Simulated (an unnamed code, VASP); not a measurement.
# One calculation of VN2, two programs

INCAR

```
SYSTEM = VN2
PREC     = Accurate       ! precision mode
ENCUT    = 520            ! plane-wave cutoff, eV
EDIFF    = 1E-6           ! SCF threshold, eV
ISMEAR   = 0              ! smearing method
SIGMA    = 0.15           ! smearing width, eV
LREAL    = .FALSE.        ! projectors in reciprocal space
LASPH    = .TRUE.         ! aspherical terms in the spheres
NELM     = 60             ! most SCF steps
ALGO     = Normal         ! electronic algorithm
ISIF     = 2              ! what is computed and relaxed
LWAVE    = .FALSE.        ! write WAVECAR
LCHARG   = .FALSE.        ! write CHGCAR
GGA      = PE             ! functional
NBANDS   = 32             ! bands
```

The input KPOINTS:

```
regular mesh
0
G
  16 16 16
  0 0 0
```

Contents of POSCAR:

```
VN2
1.0
   -2.0456815399      2.0456815399      2.5463471024
    2.0456815399     -2.0456815399      2.5463471024
    2.0456815399      2.0456815399     -2.5463471024
V N
2 4
Direct
    0.2500000000      0.2500000000      0.0000000000
    0.7500000000      0.7500000000      0.0000000000
    0.1135731475      0.6135731475      0.7271462950
    0.6135731475      0.8864268525      0.5000000000
    0.8864268525      0.3864268525      0.2728537050
    0.3864268525      0.1135731475      0.5000000000
```

Input for the unnamed code:

```yaml
crystal:
  lattice:
    - [-2.0456815399, 2.0456815399, 2.5463471024]
    - [2.0456815399, -2.0456815399, 2.5463471024]
    - [2.0456815399, 2.0456815399, -2.5463471024]
  atoms:
    - { symbol: V, position: [0.25, 0.25, 0.0] }
    - { symbol: V, position: [0.75, 0.75, 0.0] }
    - { symbol: "N", position: [0.1135731475, 0.6135731475, 0.727146295] }
    - { symbol: "N", position: [0.6135731475, 0.8864268525, 0.5] }
    - { symbol: "N", position: [0.8864268525, 0.3864268525, 0.272853705] }
    - { symbol: "N", position: [0.3864268525, 0.1135731475, 0.5] }
basis:
  ecutwfc: 420
kpoints:
  mp_grid: { grid: [16, 16, 16] }
hamiltonian:
  xc: pbe
scf:
  occupations: { method: gaussian, width: 0.15 }
output:
  forces: true
  stress: true
  eigenvalues: true
  write_density: true
  write_potential: true
  elf: true
  volumetric_format: npy
```

Change from the starting cell: strain -0.050 along x and y, +0.025 along z, atoms carried along.

Alike in both runs: task single point; functional PBE; k mesh 16 × 16 × 16; occupations gaussian, width 0.15 eV; no spin polarisation.

|  | VASP | unnamed code |
| --- | --- | --- |
| version | VASP 6.6.1 | unnamed code |
| potentials or method | VASP PAW PBE potentials, release 64 (V_sv, N) | scalar-relativistic, plane waves, PAW |
| plane-wave cutoff (eV) | 520 | 420 |
| valence electrons in the cell | 46 | 46 |

VASP gave:

* gap on the k mesh at the Fermi level (eV): none
* pressure (GPa): 35.5
* traceless stress, the component that is largest in VASP (GPa): -29.65
* rms of the force components (eV/Å): 0.611

**Question.** What did the unnamed code give for the same quantities?

**Answer.** gap on the k mesh at the Fermi level (eV): none; pressure (GPa): 34.4; traceless stress, the component that is largest in VASP (GPa): -29.43; rms of the force components (eV/Å): 0.579.

Atom by atom the forces differ by 0.032 eV/Å (rms over components). A gap of «none» marks a metal or a gap that the smearing closes. Both programs put the cell under a high pressure, so it lies far from rest at this level.

Run times:

|  | unnamed code | VASP |
| --- | --- | --- |
| wall time | 7 s | not given |
| run on | 2 threads | 1 core |
| processor | Intel Xeon 6975P-C (Granite Rapids) | AMD EPYC 9R45 (Zen 5) |
| launch command | `dft run input.yaml --threads 2 --pin off --max-ram 5120MiB --backend cpu --events-out ev --progress --plain --runs-dir out` | `mpirun -np 1 vasp_std > vasp.out` |

Each time is that of a single run on a shared host, so it is rough. A time includes anything else that the run computed. The unnamed code was a development build.
